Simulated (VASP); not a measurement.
# Ga3As2P (I-4m2) in VASP: single point with PBE

Aim: the single point of Ga3As2P with PBE.

All numbers are computed with VASP 6.6.1; they aren't measurements. Logs are shortened: lines on timing, memory, paths and dates and some standing lists are left out, and cuts for length are marked.

### Step 1. The cell of the first run

It takes space group I-4m2 (No. 119, tetragonal). Conventional cell: a = 4.003 Å, b = 4.003 Å, c = 17.008 Å, α = 90.00°, β = 90.00°, γ = 90.00°. Ga (site symmetry -4m2) has 4 As at 2.47 Å within 3.3 Å. Within 3.2 Å of Ga (site symmetry 2mm) lie 2 P at 2.41 Å and 2 As at 2.47 Å. Within 3.2 Å of P (site symmetry -4m2) lie 4 Ga at 2.41 Å. As (site symmetry 2mm) has 4 Ga at 2.47 Å within 3.3 Å.

### Step 2. Single point, PBE

Contents of INCAR:

```
ALGO = Normal ; EDIFF = 1E-6
ENCUT = 500 ; GGA = PE
GGA_COMPAT = F ; ISIF = 2
ISMEAR = 0 ; LASPH = T
LCHARG = F ; LREAL = F
LWAVE = F ; NBANDS = 36
NELM = 120 ; PREC = Accurate
SIGMA = 0.02
```

Contents of KPOINTS:

```
k-points
0
Gamma
  12 12 12
```

Contents of POSCAR:

```
Ga3As2P
1.0
   -2.0016101076      2.0016101076      8.5041399026
    2.0016101076     -2.0016101076      8.5041399026
    2.0016101076      2.0016101076     -8.5041399026
Ga P As
3 1 2
Direct
    0.0000000000      0.0000000000      0.0000000000
    0.6707234621      0.6707234621      0.0000000000
    0.3292765379      0.3292765379      0.0000000000
    0.7500000000      0.2500000000      0.5000000000
    0.4146771744      0.9146771744      0.5000000000
    0.0853228256      0.5853228256      0.5000000000
```

Potentials or basis: VASP PAW PBE potentials, release 64 (Ga_d, P, As).

On the command line:

```console
$ cat potpaw_PBE.64/Ga_d/POTCAR potpaw_PBE.64/P/POTCAR potpaw_PBE.64/As/POTCAR > POTCAR
$ mpirun -np 1 vasp_std > vasp.out
```

OUTCAR:

```text
EDIFF = 1E-6
   ENCUT = 500
   GGA = PE
   ISIF = 2
   ISMEAR = 0
   LASPH = T
   LREAL = F
   NELM = 120
   PREC = Accurate

 ion  position               nearest neighbor table
   1  0.000  0.000  0.000-   6 2.47   5 2.47   6 2.47   5 2.47
   2  0.671  0.671  0.000-   4 2.41   4 2.41   6 2.47   6 2.47
   3  0.329  0.329  0.000-   4 2.41   4 2.41   5 2.47   5 2.47
   4  0.750  0.250  0.500-   3 2.41   2 2.41   3 2.41   2 2.41
   5  0.415  0.915  0.500-   1 2.47   1 2.47   3 2.47   3 2.47
   6  0.085  0.585  0.500-   1 2.47   1 2.47   2 2.47   2 2.47

  LATTYP: Found a body centered tetragonal cell.
 ALAT       =     4.0032202152
 C/A-ratio  =     4.2486495598

  Lattice vectors:

 A1 = (  -2.0016101076,   2.0016101076,   8.5041399026)
 A2 = (   2.0016101076,  -2.0016101076,   8.5041399026)
 A3 = (   2.0016101076,   2.0016101076,  -8.5041399026)

Analysis of symmetry for initial positions (statically):
=====================================================================
 Subroutine PRICEL returns:
 Original cell was already a primitive cell.

 Routine SETGRP: Setting up the symmetry group for a
 body centered tetragonal supercell.

 Subroutine GETGRP returns: Found  8 space group operations
 (whereof  8 operations were pure point group operations)
 out of a pool of 16 trial point group operations.

The static configuration has the point symmetry D_2d.

Analysis of symmetry for dynamics (positions and initial velocities):
=====================================================================
 Subroutine PRICEL returns:
 Original cell was already a primitive cell.

 Routine SETGRP: Setting up the symmetry group for a
 body centered tetragonal supercell.

 Subroutine GETGRP returns: Found  8 space group operations
 (whereof  8 operations were pure point group operations)
 out of a pool of 16 trial point group operations.

The dynamic configuration has the point symmetry D_2d.

 Subroutine INISYM returns: Found  8 space group operations
 (whereof  8 operations are pure point group operations),
 and found     1 'primitive' translations

----------------------------------------------------------------------------------------

                                     Primitive cell

  volume of cell :     136.2854

  direct lattice vectors                    reciprocal lattice vectors
    -2.001610108  2.001610108  8.504139903     0.000000000  0.249798898  0.058794894
     2.001610108 -2.001610108  8.504139903     0.249798898  0.000000000  0.058794894
     2.001610108  2.001610108 -8.504139903     0.249798898  0.249798898  0.000000000

  length of vectors
     8.962883550  8.962883550  8.962883550     0.256624880  0.256624880  0.353268990

  position of ions in fractional coordinates (direct lattice)
     0.000000000  0.000000000  0.000000000
     0.670723462  0.670723462  0.000000000
     0.329276538  0.329276538  0.000000000
     0.750000000  0.250000000  0.500000000
     0.414677174  0.914677174  0.500000000
     0.085322826  0.585322826  0.500000000

  ion indices of the primitive-cell ions
   primitive index   ion index
                 1           1
                 2           2
                 3           3
                 4           4
                 5           5
                 6           6

----------------------------------------------------------------------------------------

 KPOINTS: k-points

Automatic generation of k-mesh.
 Grid dimensions read from file:
 generate k-points for:   12   12   12

 Generating k-lattice:

  Cartesian coordinates                     Fractional coordinates (reciprocal lattice)
     0.000000000  0.020816575  0.004899574     0.083333333  0.000000000 -0.000000000
     0.020816575  0.000000000  0.004899574     0.000000000  0.083333333 -0.000000000
     0.020816575  0.020816575  0.000000000     0.000000000  0.000000000  0.083333333

  Length of vectors
     0.021385407  0.021385407  0.029439083

  Shift w.r.t. Gamma in fractional coordinates (k-lattice)
     0.000000000  0.000000000  0.000000000

 Subroutine IBZKPT returns following result:
 ===========================================

 Found    163 irreducible k-points:

 Following reciprocal coordinates:
            Coordinates               Weight
  0.000000  0.000000  0.000000      1.000000
  0.083333 -0.000000  0.000000      8.000000
  0.166667  0.000000  0.000000      8.000000
  0.250000 -0.000000  0.000000      8.000000
  0.333333 -0.000000  0.000000      8.000000
  0.416667 -0.000000  0.000000      8.000000
[... 16 lines left out ...]
  0.500000  0.166667  0.000000     16.000000
 -0.416667  0.166667 -0.000000     16.000000
 [... further k-points ...]
   k-points           NKPTS =    163   k-points in BZ     NKDIM =    163   number of bands    NBANDS=     36
   number of dos      NEDOS =    301   number of ions     NIONS =      6
   total plane-waves  NPLWV = 343000
   dimension x,y,z NGX =    70 NGY =   70 NGZ =   70
   dimension x,y,z NGXF=   140 NGYF=  140 NGZF=  140
   ions per type =               3   1   2
   NGX,Y,Z   is equivalent  to a cutoff of  12.98, 12.98, 12.98 a.u.
   NGXF,Y,Z  is equivalent  to a cutoff of  25.97, 25.97, 25.97 a.u.
 SYSTEM =  unknown system
   PREC   = accura    normal or accurate (medium, high low for compatibility)
   ISTART =      0    job   : 0-new  1-cont  2-samecut
   ICHARG =      2    charge: 1-file 2-atom 10-const
   ISPIN  =      1    spin polarized calculation?
   LNONCOLLINEAR =      F non collinear calculations
   LSORBIT =      F    spin-orbit coupling
   LASPH  =      T    aspherical Exc in radial PAW
   ENCUT  =  500.0 eV  36.75 Ry    6.06 a.u.  16.34 16.34 16.34*2*pi/ulx,y,z
   NELM   =    120;   NELMIN=  2; NELMDL= -5     # of ELM steps
   EDIFF  = 0.1E-05   stopping-criterion for ELM
   LREAL  =      F    real-space projection
   EDIFFG = 0.1E-04   stopping-criterion for IOM
   NSW    =      0    number of steps for IOM
   IBRION =     -1    ionic relax: 0-MD 1-quasi-New 2-CG
   NFREE  =      0    steps in history (QN), initial steepest desc. (CG)
   ISIF   =      2    stress and relaxation
   ISYM   =      2    0-nonsym 1-usesym 2-fastsym
   POTIM  = 0.5000    time-step for ionic-motion
   TEBEG  =    0.0;   TEEND  =   0.0 temperature during run
   PSTRESS=    0.0 pullay stress
   NELECT =      54.0000    total number of electrons
   NUPDOWN=      -1.0000    fix difference up-down
   EMIN   =  10.00;   EMAX   =-10.00  energy-range for DOS
   EFERMI =   0.00;   METHOD = LEGACY
   ISMEAR =     0;   SIGMA  =   0.02  broadening in eV -4-tet -1-fermi 0-gaus
   EFERMI_NEDOS =   21; number of points for ismear=-14 and -15
   IALGO  =     38    algorithm
   IMIX   =      4    mixing-type and parameters
     AMIX     =   0.40;   BMIX     =  1.00
     AMIX_MAG =   1.60;   BMIX_MAG =  1.00
  volume/ion in A,a.u.               =      22.71       153.28
  Fermi-wavevector in a.u.,A,eV,Ry     =   1.202420  2.272245 19.671501  1.445815
  Thomas-Fermi vector in A             =   2.338202
   LORBIT       =      0    0 simple, 1 ext, 2 COOP (PROOUT), +10 PAW based schemes
   GGA     = PE    functional components
   LHFCALC =     F    Hartree Fock is set to
   AEXX    =    0.0000 exact exchange contribution
   IVDW    =     0    specifies the selected vdW correction
   LEPSILON=     F    determine dielectric tensor
   LRPA    =     F    only Hartree local field effects (RPA)
 non-spin polarized calculation
 Gauss-broadening in eV      SIGMA  =   0.02
  energy-cutoff  :      500.00
  volume of cell :      136.29
 maximum number of plane-waves:      3499
 NGX is ok and might be reduce to    70

 number of electron      54.0000001 magnetization

 Free energy of the ion-electron system (eV)
  ---------------------------------------------------
  ext. energy  EPLUGINS =         0.00000000
  ---------------------------------------------------
  free energy    TOTEN  =       -25.63187421 eV

  energy without entropy =      -25.63187421  energy(sigma->0) =      -25.63187421

 E-fermi :   3.9239     XC(G=0):  -9.4834

 val. band max:        3.7959114243   @ k =   0.0000   0.0000   0.0000
 cond. band min:       4.3780779511   @ k =   0.0000   0.0000   0.0000
 fundamental gap:      0.5821665268
 Fermi energy:         3.9239322072

 k-point     1 :       0.0000    0.0000    0.0000
  band No.  band energies     occupation
      1     -10.9824      2.00000
      2     -10.9617      2.00000
      3     -10.9013      2.00000
      4     -10.9013      2.00000
      5     -10.8915      2.00000
      6     -10.8694      2.00000
[... 28 lines left out ...]
     35       7.6086      0.00000
     36      11.5932      0.00000

 k-point     2 :       0.0833   -0.0000    0.0000
  band No.  band energies     occupation
      1     -10.9817      2.00000
      2     -10.9608      2.00000
      3     -10.9046      2.00000
      4     -10.9006      2.00000
      5     -10.8902      2.00000
      6     -10.8708      2.00000
[... 28 lines left out ...]
     35       7.8386      0.00000
     36      10.6794      0.00000

 k-point     3 :       0.1667    0.0000    0.0000
  band No.  band energies     occupation
      1     -10.9796      2.00000
      2     -10.9591      2.00000
      3     -10.9134      2.00000
      4     -10.8985      2.00000
      5     -10.8866      2.00000
      6     -10.8740      2.00000
[... 28 lines left out ...]
     35       8.4640      0.00000
     36       9.7238      0.00000
[... 742 lines left out ...]
 k-point    23 :       0.5000    0.1667    0.0000
  band No.  band energies     occupation
      1     -10.9722      2.00000
      2     -10.9717      2.00000
      3     -10.9600      2.00000
      4     -10.8830      2.00000
      5     -10.8798      2.00000
      6     -10.8736      2.00000
[... 28 lines left out ...]
     35       9.3424      0.00000
     36       9.7100      0.00000

 k-point    24 :      -0.4167    0.1667   -0.0000
  band No.  band energies     occupation
      1     -10.9740      2.00000
      2     -10.9680      2.00000
      3     -10.9581      2.00000
      4     -10.8834      2.00000
      5     -10.8801      2.00000
      6     -10.8730      2.00000
[... 28 lines left out ...]
     35       9.3823      0.00000
     36       9.9596      0.00000

 [... further k-points ...]
[... 5 lines left out ...]
  --------------------------------------------------------------------------------------
  -------------------------------------------------------------------------------------
  Total        0.1103712      0.1103712      0.0769194      0.0000000      0.0000000      0.0000000
  in kB        1.2975293      1.2975293      0.9042683      0.0000000      0.0000000      0.0000000
  external PRESSURE =       1.1664423 kB  Pullay stress =       0.0000000 kB

 VOLUME and BASIS-vectors are now :
 -----------------------------------------------------------------------------
  energy-cutoff  :      500.00
  volume of cell :      136.29
      direct lattice vectors                 reciprocal lattice vectors
    -2.001610108  2.001610108  8.504139903     0.000000000  0.249798898  0.058794894
     2.001610108 -2.001610108  8.504139903     0.249798898  0.000000000  0.058794894
     2.001610108  2.001610108 -8.504139903     0.249798898  0.249798898  0.000000000

 POSITION                                       TOTAL-FORCE (eV/Angst)
 -----------------------------------------------------------------------------------
      0.00000      0.00000      0.00000         0.000000     -0.000000     -0.000000
      0.00000      0.00000     11.40785        -0.000000      0.000000      0.013732
      0.00000      0.00000      5.60043        -0.000000      0.000000     -0.013732
     -0.00000      2.00161      4.25207         0.000000     -0.000000     -0.000000
      2.00161      0.00000      7.05295         0.000000     -0.000000     -0.000467
      2.00161     -0.00000      1.45119         0.000000     -0.000000      0.000467
 -----------------------------------------------------------------------------------
    total drift:                                0.000000     -0.000000      0.000000

  FREE ENERGIE OF THE ION-ELECTRON SYSTEM (eV)
  ---------------------------------------------------
  free  energy   TOTEN  =       -25.6318742106 eV

  energy  without entropy=      -25.6318742106  energy(sigma->0) =      -25.63187421
```

Run time: 82 min. Hardware: 1 thread of AMD EPYC 7R13 (Zen 3), shared host; peak memory 1.1 GiB.

Results:

```
Free energy            : -25.6319 eV
Pressure               : 0.1 GPa
Largest force          : 0.014 eV/Å
Band gap on the k mesh : 0.58 eV
```

Forces on the atoms (eV/Å):
```
Ga   0.000  0.000  0.000
Ga   0.000  0.000  0.014
Ga   0.000  0.000 -0.014
P    0.000  0.000  0.000
As   0.000  0.000  0.000
As   0.000  0.000  0.000
```

Caveat: semilocal functionals underestimate gaps, and a narrow one can read as zero. A k mesh can miss the band edges.
